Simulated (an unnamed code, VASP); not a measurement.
Zr in VASP and in the unnamed code

```xyz
2
Lattice="3.1440 0.0000 0.0000 -1.5720 2.7228 0.0000 0.0000 0.0000 5.0895" Properties=species:S:1:pos:R:3 pbc="T T T"
Zr    0.0000    1.8152    1.2724
Zr    1.5720    0.9076    3.8171
```

Alike in both runs: task single point; functional LDA; k mesh 12 × 12 × 6; no spin polarisation.

|  | VASP | unnamed code |
| --- | --- | --- |
| version | VASP 6.6.1 | unnamed code |
| potentials or method | VASP PAW LDA potentials, release 64 (Zr_sv), cutoff 520 eV | plane waves (420 eV) with PAW, scalar-relativistic |
| occupations | methfessel-paxton of order 1, width 0.1 eV | cold, width 0.1 eV |
| valence electrons in the cell | 24 | 24 |

```csv
,VASP,unnamed code,unnamed code less VASP
pressure (GPa),0.1,0.1,-0.08
"traceless stress, the component that is largest in VASP (GPa)",-0.52,-0.47,+0.047
```

LDA's correlation is that of Perdew and Zunger in VASP and of Perdew and Wang (1992) in the unnamed code.

Cost of the runs:

- unnamed code: 1.2 s of wall time on 2 threads of an Arm Neoverse V2, started by `dft run input.yaml --threads 2 --pin off --max-ram 5120MiB --backend cpu --events-out ev --progress --plain --runs-dir out`.

Each time is that of a single run on a host shared with other jobs, which can slow it. A run may also have computed things that aren't shown. The unnamed code was a development build. These times show the scale of the cost.
